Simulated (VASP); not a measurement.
Wanted: the native input for a VASP 6.6.1 run.

```
Task                   : single point
Functional             : PBEsol
Potentials or basis    : VASP PAW PBE potentials, release 64 (Zn, Cd, Te, Se)
Cutoff                 : 400 eV
k mesh                 : 6 × 4 × 2
Occupations            : fermi-dirac, width 0.05 eV
Spin                   : no spin polarisation
Dipole correction      : no
Further INCAR settings : ALGO = Normal; EDIFF = 1e-06; NBANDS = 66
```

The structure of Zn2CdTe2Se (an interface model) lies in POSCAR:

```
Zn2CdTe2Se
1.0
    3.0400000000     -3.0400000000      0.0000000000
    0.0000000000      0.0000000000      6.0800000000
   -9.0953770000     -9.0953770000      0.0000000000
Zn Cd Te Se
4 2 4 2
Direct
    0.0000000000      0.0000000000      0.6671180000
    0.0000000000      0.0000000000      0.3342360000
    0.5000000000      0.5000000000      0.5006770000
    0.5000000000      0.5000000000      0.8335590000
    0.0000000000      0.0000000000      0.0000000000
    0.5000000000      0.5000000000      0.1671180000
    0.0000000000      0.2500000000      0.5006770000
    0.0000000000      0.2500000000      0.8335590000
    0.5000000000      0.7500000000      0.3342360000
    0.5000000000      0.7500000000      0.6671180000
    0.0000000000      0.2500000000      0.1671180000
    0.5000000000      0.7500000000      0.0000000000
```

One way to write it, as run:

INCAR

```
ALGO = Normal
EDIFF = 1E-6
ENCUT = 400
GGA = PS
GGA_COMPAT = False
ISIF = 2
ISMEAR = -1
LASPH = True
LCHARG = False
LREAL = False
LWAVE = False
NBANDS = 66
NELM = 120
PREC = Accurate
SIGMA = 0.05
```

KPOINTS

```
k-points
0
Gamma
  6 4 2
```

Potentials or basis: VASP PAW PBE potentials, release 64 (Zn, Cd, Te, Se).

The run is started by

```bash
$ cat potpaw_PBE.64/Zn/POTCAR potpaw_PBE.64/Cd/POTCAR potpaw_PBE.64/Te/POTCAR potpaw_PBE.64/Se/POTCAR > POTCAR
$ mpirun -np 1 vasp_std > vasp.out
```

Results of the run:

```
Pressure               : 0.2 GPa
Largest force          : 1.159 eV/Å
Band gap on the k mesh : 0.94 eV
```

Caveat: the PAW data sets were made with another functional, which shifts forces and pressure a little; spin-orbit coupling is left out, which moves the levels of the heavy elements.

Wall time 3.9 min on 1 thread of Intel(R) Xeon(R) Platinum 8559C (Emerald Rapids), on a shared host, peak memory 0.5 GiB.
